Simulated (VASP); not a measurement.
Set up this calculation in VASP 6.6.1, as the native input.

* Task: single point
* Functional: PBE
* Potentials or basis: VASP PAW PBE potentials, release 64 (Cr_pv)
* Cutoff: 520 eV
* k mesh: 12 × 12 × 12
* Occupations: fermi-dirac, width 0.1 eV
* Spin: no spin polarisation
* Dipole correction: no
* Further INCAR settings: ALGO = Normal; EDIFF = 1e-06; NBANDS = 19

The structure of Cr lies in POSCAR:

```
Cr
1.0
    0.0000000000      2.6480766639      2.6480766639
    2.6480766639      0.0000000000      2.6480766639
    2.6480766639      2.6480766639      0.0000000000
Cr
2
Direct
    0.1250000000      0.1250000000      0.1250000000
    0.8750000000      0.8750000000      0.8750000000
```

This cell differs from its parent crystal: volume scaled by 1.12.

One way to write it, as run:

INCAR

```
PREC = Accurate
ENCUT = 520
EDIFF = 1E-6
ISMEAR = -1
SIGMA = 0.1
LREAL = False
LASPH = True
NELM = 60
ALGO = Normal
ISIF = 2
LWAVE = False
LCHARG = False
GGA = PE
NBANDS = 19
```

KPOINTS

```
Automatic mesh
0
Gamma
  12 12 12
```

Potentials or basis: VASP PAW PBE potentials, release 64 (Cr_pv).

Command:

```sh
$ cat potpaw_PBE.64/Cr_pv/POTCAR > POTCAR
$ mpirun -np 1 vasp_std > vasp.out
```

It gave:

The pressure is -9.2 GPa. The band gap on the k mesh is zero (band 12 reaches 5.35 eV, above the bottom of band 13 at 4.90 eV).

Caveat: the run has no spin polarisation.

Wall time 32 s on 1 thread of Intel(R) Xeon(R) Platinum 8259CL CPU @ 2.50GHz (Skylake/Cascade Lake), with other jobs on the host, peak memory 0.17 GiB.
